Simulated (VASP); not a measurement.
# TiS2 in VASP: single point with LDA

Aim: the single point of TiS2 with LDA.

Everything below comes from runs of VASP 6.6.1. Logs are shortened: lines on timing, memory, paths and dates and some standing lists are left out, and cuts for length are marked.

### 1 The cell of the first run

The cell holds a slab with vacuum, 3 atoms: a = 3.283 Å, b = 3.283 Å, c = 24.220 Å, α = 90.00°, β = 90.00°, γ = 120.00°.

### 2 Single point, LDA

INCAR

```
SYSTEM = TiS2
PREC = Accurate
ENCUT = 400
EDIFF = 1E-6
ISMEAR = 0
SIGMA = 0.04
LREAL = .False.
LASPH = .True.
NELM = 120
ALGO = Normal
ISIF = 2
LWAVE = .False.
LCHARG = .False.
LDIPOL = .True.
IDIPOL = 3
DIPOL = 0.5 0.5 0.630
NBANDS = 19
GGA_COMPAT = .False.
NELMDL = -8
```

KPOINTS

```
regular mesh
0
Gamma
  12 12 1
  0 0 0
```

POSCAR

```
TiS2
1.0
    3.2831599794      0.0000000000      0.0000000000
   -1.6415799897      2.8432999469      0.0000000000
    0.0000000000      0.0000000000     24.2200000000
S Ti
2 1
Direct
    0.3333333333      0.6666666667      0.5710342606
    0.0000000000      0.0000000000      0.6894668422
    0.6666666667      0.3333333333      0.6303923196
```

Potentials or basis: VASP PAW LDA potentials, release 64 (S, Ti_sv).

The run is started by

```bash
> cat potpaw_LDA.64/S/POTCAR potpaw_LDA.64/Ti_sv/POTCAR > POTCAR
> mpirun -np 1 vasp_std > vasp.out
```

OUTCAR:

```text
SYSTEM = TiS2
   PREC = Accurate
   ENCUT = 400
   EDIFF = 1E-6
   ISMEAR = 0
   LREAL = .False.
   LASPH = .True.
   NELM = 120
   ISIF = 2
   NELMDL = -8

 ion  position               nearest neighbor table
   1  0.333  0.667  0.571-   3 2.38   3 2.38   3 2.38
   2  0.000  0.000  0.689-   3 2.37   3 2.37   3 2.37
   3  0.667  0.333  0.630-   2 2.37   2 2.37   2 2.37   1 2.38   1 2.38   1 2.38

  LATTYP: Found a hexagonal cell.
 ALAT       =     3.2831599794
 C/A-ratio  =     7.3770392402

  Lattice vectors:

 A1 = (   3.2831599794,   0.0000000000,   0.0000000000)
 A2 = (  -1.6415799897,   2.8432999469,   0.0000000000)
 A3 = (   0.0000000000,   0.0000000000,  24.2200000000)

Analysis of symmetry for initial positions (statically):
=====================================================================
 Subroutine PRICEL returns:
 Original cell was already a primitive cell.

 Routine SETGRP: Setting up the symmetry group for a
 hexagonal supercell.

 Subroutine GETGRP returns: Found  6 space group operations
 (whereof  6 operations were pure point group operations)
 out of a pool of 24 trial point group operations.

The static configuration has the point symmetry C_3v.

Analysis of symmetry for dynamics (positions and initial velocities):
=====================================================================
 Subroutine PRICEL returns:
 Original cell was already a primitive cell.

 Routine SETGRP: Setting up the symmetry group for a
 hexagonal supercell.

 Subroutine GETGRP returns: Found  6 space group operations
 (whereof  6 operations were pure point group operations)
 out of a pool of 24 trial point group operations.

The dynamic configuration has the point symmetry C_3v.

 Subroutine INISYM returns: Found  6 space group operations
 (whereof  6 operations are pure point group operations),
 and found     1 'primitive' translations

----------------------------------------------------------------------------------------

                                     Primitive cell

  volume of cell :     226.0939

  direct lattice vectors                    reciprocal lattice vectors
     3.283159979  0.000000000  0.000000000     0.304584609  0.175852006  0.000000000
    -1.641579990  2.843299947  0.000000000     0.000000000  0.351704012  0.000000000
     0.000000000  0.000000000 24.220000000     0.000000000  0.000000000  0.041288192

  length of vectors
     3.283159979  3.283159979 24.220000000     0.351704012  0.351704012  0.041288192

  position of ions in fractional coordinates (direct lattice)
     0.333333333  0.666666667  0.571034261
     0.000000000  0.000000000  0.689466842
     0.666666667  0.333333333  0.630392320

  ion indices of the primitive-cell ions
   primitive index   ion index
                 1           1
                 2           2
                 3           3

----------------------------------------------------------------------------------------

 KPOINTS: regular mesh

Automatic generation of k-mesh.
 Grid dimensions read from file:
 generate k-points for:   12   12    1

 Generating k-lattice:

  Cartesian coordinates                     Fractional coordinates (reciprocal lattice)
     0.025382051  0.014654334  0.000000000     0.083333333 -0.000000000  0.000000000
     0.000000000  0.029308668  0.000000000     0.000000000  0.083333333  0.000000000
     0.000000000  0.000000000  0.041288192     0.000000000  0.000000000  1.000000000

  Length of vectors
     0.029308668  0.029308668  0.041288192

  Shift w.r.t. Gamma in fractional coordinates (k-lattice)
     0.000000000  0.000000000  0.000000000

 Subroutine IBZKPT returns following result:
 ===========================================

 Found     19 irreducible k-points:

 Following reciprocal coordinates:
            Coordinates               Weight
  0.000000  0.000000  0.000000      1.000000
  0.083333  0.000000  0.000000      6.000000
  0.166667  0.000000  0.000000      6.000000
  0.250000  0.000000  0.000000      6.000000
  0.333333  0.000000  0.000000      6.000000
  0.416667  0.000000  0.000000      6.000000
[... 11 lines left out ...]
  0.333333  0.250000  0.000000     12.000000
  0.333333  0.333333  0.000000      2.000000
   k-points           NKPTS =     19   k-points in BZ     NKDIM =     19   number of bands    NBANDS=     19
   number of dos      NEDOS =    301   number of ions     NIONS =      3
   total plane-waves  NPLWV =  92160
   dimension x,y,z NGX =    24 NGY =   24 NGZ =  160
   dimension x,y,z NGXF=    48 NGYF=   48 NGZF=  320
   ions per type =               2   1
   NGX,Y,Z   is equivalent  to a cutoff of  12.15, 12.15, 10.98 a.u.
   NGXF,Y,Z  is equivalent  to a cutoff of  24.31, 24.31, 21.96 a.u.
 SYSTEM =  TiS2
   PREC   = accura    normal or accurate (medium, high low for compatibility)
   ISTART =      0    job   : 0-new  1-cont  2-samecut
   ICHARG =      2    charge: 1-file 2-atom 10-const
   ISPIN  =      1    spin polarized calculation?
   LNONCOLLINEAR =      F non collinear calculations
   LSORBIT =      F    spin-orbit coupling
   LASPH  =      T    aspherical Exc in radial PAW
   ENCUT  =  400.0 eV  29.40 Ry    5.42 a.u.   5.35  5.35 39.50*2*pi/ulx,y,z
   NELM   =    120;   NELMIN=  2; NELMDL= -8     # of ELM steps
   EDIFF  = 0.1E-05   stopping-criterion for ELM
   LREAL  =      F    real-space projection
   EDIFFG = 0.1E-04   stopping-criterion for IOM
   NSW    =      0    number of steps for IOM
   IBRION =     -1    ionic relax: 0-MD 1-quasi-New 2-CG
   NFREE  =      0    steps in history (QN), initial steepest desc. (CG)
   ISIF   =      2    stress and relaxation
   ISYM   =      2    0-nonsym 1-usesym 2-fastsym
   POTIM  = 0.5000    time-step for ionic-motion
   TEBEG  =    0.0;   TEEND  =   0.0 temperature during run
   PSTRESS=    0.0 pullay stress
   NELECT =      24.0000    total number of electrons
   NUPDOWN=      -1.0000    fix difference up-down
   EMIN   =  10.00;   EMAX   =-10.00  energy-range for DOS
   EFERMI =   0.00;   METHOD = LEGACY
   ISMEAR =     0;   SIGMA  =   0.04  broadening in eV -4-tet -1-fermi 0-gaus
   EFERMI_NEDOS =   21; number of points for ismear=-14 and -15
   IALGO  =     38    algorithm
   IMIX   =      4    mixing-type and parameters
     AMIX     =   0.40;   BMIX     =  1.00
     AMIX_MAG =   1.60;   BMIX_MAG =  1.00
  volume/ion in A,a.u.               =      75.36       508.59
  Fermi-wavevector in a.u.,A,eV,Ry     =   0.775144  1.464809  8.175033  0.600848
  Thomas-Fermi vector in A             =   1.877349
   LORBIT       =      0    0 simple, 1 ext, 2 COOP (PROOUT), +10 PAW based schemes
   GGA     = CA    functional components
   LHFCALC =     F    Hartree Fock is set to
   AEXX    =    0.0000 exact exchange contribution
   IVDW    =     0    specifies the selected vdW correction
   LEPSILON=     F    determine dielectric tensor
   LRPA    =     F    only Hartree local field effects (RPA)
 non-spin polarized calculation
 Gauss-broadening in eV      SIGMA  =   0.04
  energy-cutoff  :      400.00
  volume of cell :      226.09
 maximum number of plane-waves:      4171
 NGX is ok and might be reduce to    24
   NGX = 11   NGY = 11   NGZ = 79

 dipolmoment           0.000000      0.000000      0.000626 electrons x Angstroem

 number of electron      23.9999995 magnetization

 dipolmoment           0.000000      0.000000     -0.000967 electrons x Angstroem

 Free energy of the ion-electron system (eV)
  ---------------------------------------------------
  ext. energy  EPLUGINS =         0.00000000
  ---------------------------------------------------
  free energy    TOTEN  =       -21.82853175 eV

  energy without entropy =      -21.82785745  energy(sigma->0) =      -21.82819460

 E-fermi :  -3.1376     XC(G=0):  -2.9907

 val. band max:       -3.1434765187   @ k =   0.5000   0.0000   0.0000
 cond. band min:      -3.0888870534   @ k =   0.4167   0.0000   0.0000
 fundamental gap:      0.0545894653
 Fermi energy:        -3.1376214382

 k-point     1 :       0.0000    0.0000    0.0000
  band No.  band energies     occupation
      1     -59.7399      2.00000
      2     -36.4075      2.00000
      3     -36.3146      2.00000
      4     -36.3146      2.00000
      5     -16.8555      2.00000
      6     -15.5874      2.00000
[... 11 lines left out ...]
     18       2.2812      0.00000
     19       2.4665      0.00000

 k-point     2 :       0.0833    0.0000    0.0000
  band No.  band energies     occupation
      1     -59.7383      2.00000
      2     -36.4047      2.00000
      3     -36.3285      2.00000
      4     -36.3177      2.00000
      5     -16.7610      2.00000
      6     -15.5517      2.00000
[... 11 lines left out ...]
     18       2.4360      0.00000
     19       2.6037      0.00000

 k-point     3 :       0.1667    0.0000    0.0000
  band No.  band energies     occupation
      1     -59.7344      2.00000
      2     -36.3969      2.00000
      3     -36.3663      2.00000
      4     -36.3262      2.00000
      5     -16.4903      2.00000
      6     -15.4513      2.00000
[... 11 lines left out ...]
     18       2.8330      0.00000
     19       2.9944      0.00000

 k-point     4 :       0.2500    0.0000    0.0000
  band No.  band energies     occupation
      1     -59.7289      2.00000
      2     -36.4178      2.00000
      3     -36.3859      2.00000
      4     -36.3378      2.00000
      5     -16.0847      2.00000
      6     -15.3049      2.00000
[... 297 lines left out ...]
     18       4.4493      0.00000
     19       4.6799      0.00000

 k-point    18 :       0.3333    0.2500    0.0000
  band No.  band energies     occupation
      1     -59.7158      2.00000
      2     -36.4811      2.00000
      3     -36.4218      2.00000
      4     -36.3609      2.00000
      5     -14.9313      2.00000
      6     -14.8525      2.00000
[... 11 lines left out ...]
     18       4.5489      0.00000
     19       4.8023      0.00000

 k-point    19 :       0.3333    0.3333    0.0000
  band No.  band energies     occupation
      1     -59.7151      2.00000
      2     -36.4558      2.00000
      3     -36.4554      2.00000
      4     -36.3595      2.00000
      5     -14.8506      2.00000
      6     -14.8293      2.00000
[... 11 lines left out ...]
     18       4.5812      0.00000
     19       5.3674      0.00000

------------------------ aborting loop because EDIFF is reached ----------------------------------------

 vacuum level on the upper side and lower side of the slab       (xc-potential included)        -0.017         0.001

  FORCE on cell =-STRESS in cart. coord.  units (eV):
  Direction    XX          YY          ZZ          XY          YZ          ZX
  --------------------------------------------------------------------------------------
  -------------------------------------------------------------------------------------
  Total        0.6093247      0.6093247     -0.1692868      0.0000000      0.0000000      0.0000000
  in kB        4.3178793      4.3178793     -1.1996230      0.0000000      0.0000000      0.0000000
  external PRESSURE =       2.4787119 kB  Pullay stress =       0.0000000 kB

 VOLUME and BASIS-vectors are now :
 -----------------------------------------------------------------------------
  energy-cutoff  :      400.00
  volume of cell :      226.09
      direct lattice vectors                 reciprocal lattice vectors
     3.283159979  0.000000000  0.000000000     0.304584609  0.175852006  0.000000000
    -1.641579990  2.843299947  0.000000000     0.000000000  0.351704012  0.000000000
     0.000000000  0.000000000 24.220000000     0.000000000  0.000000000  0.041288192

 POSITION                                       TOTAL-FORCE (eV/Angst)
 -----------------------------------------------------------------------------------
     -0.00000      1.89553     13.83045         0.000000     -0.000000      0.052459
      0.00000      0.00000     16.69889        -0.000000     -0.000000      0.003031
      1.64158      0.94777     15.26810         0.000000      0.000000     -0.055490
 -----------------------------------------------------------------------------------
    total drift:                               -0.000000      0.000000      0.000617

  FREE ENERGIE OF THE ION-ELECTRON SYSTEM (eV)
  ---------------------------------------------------
  free  energy   TOTEN  =       -21.8285317549 eV

  energy  without entropy=      -21.8278574470  energy(sigma->0) =      -21.82819460

 vacuum level on the upper side and lower side of the slab         2.798         2.816
```

Wall time 87 s (1 thread of Intel Xeon (Emerald Rapids), shared host); peak memory 0.25 GiB.

Results:

| Property | Result |
| --- | --- |
| Free energy | -21.8285 eV |
| Largest force | 0.055 eV/Å |
| Band gap on the k mesh | zero (bands 12 and 13 overlap by 0.43 eV) |

Forces on the atoms (eV/Å):
```
S    0.000  0.000  0.052
S    0.000  0.000  0.003
Ti   0.000  0.000 -0.055
```

The gap in the log of VASP goes by the Fermi energy; the results here count the filled bands.